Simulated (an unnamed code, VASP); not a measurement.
**SnTe in VASP and in the unnamed code**

```
Sn Te
1.0
     0.00000    3.14190    3.14190
     3.14190    0.00000    3.14190
     3.14190    3.14190    0.00000
Sn Te
1 1
Direct
  0.00000 0.00000 0.00000
  0.50000 0.50000 0.50000
```

Alike in both runs: functional PBEsol; k mesh 5 × 5 × 5; no spin polarisation.

The unnamed code relaxed the structure, and its values are those at the end. VASP's run is a single point on that final structure, the one shown.

```csv
,VASP,unnamed code
version,VASP 6.6.1,unnamed code
potentials or method,"VASP PAW PBE potentials, release 64 (Sn_d, Te), cutoff 500 eV","plane waves, PAW"
occupations,"methfessel-paxton of order 1, width 0.01 eV","cold, width 0.01 eV"
valence electrons in the cell,20,30
```

```csv
,VASP,unnamed code,unnamed code less VASP
pressure (GPa),0.0,0.0,+0.02
```

VASP's potentials were made for PBE, not for PBEsol. VASP's potentials hold 20 valence electrons a cell and the unnamed code's 30, so a difference there can come from the potentials and not from the codes.

Spin-orbit coupling is off throughout.
